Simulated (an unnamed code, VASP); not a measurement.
**Fe3W in VASP and in the unnamed code**

```
Fe W
1.0
     3.63358    0.00000    0.00000
     0.00000    3.63358    0.00000
     0.00000    0.00000    3.63358
Fe W
3 1
Direct
  0.00000 0.50000 0.50000
  0.50000 0.00000 0.52752
  0.50000 0.50000 0.00000
  0.00000 0.00000 0.00000
```

Alike in both runs: task single point; functional LDA; k mesh 6 × 6 × 6; occupations fermi-dirac, width 0.05 eV; collinear spin.

|  | VASP | unnamed code |
| --- | --- | --- |
| version | VASP 6.6.1 | unnamed code |
| potentials or method | VASP PAW LDA potentials, release 64 (Fe, W_sv), cutoff 520 eV | plane waves, PAW |
| valence electrons in the cell | 38 | 62 |

```tsv
	VASP	unnamed code	unnamed code less VASP
rms of the force components (eV/Å)	0.236	0.238	+0.0013
net moment per atom (μB)	0.35	0.40	+0.046
size of the moment on the site where the two differ most (μB)	0.57	0.66	+0.089
```

LDA's correlation is that of Perdew and Zunger in VASP and of Perdew and Wang (1992) in the unnamed code. Site moments also hang on the region over which each program counts them. Atom by atom the forces differ by 0.004 eV/Å (rms over components). VASP's potentials hold 38 valence electrons a cell and the unnamed code's 62, so a difference there can come from the potentials and not from the codes.

Spin-orbit coupling is off throughout.
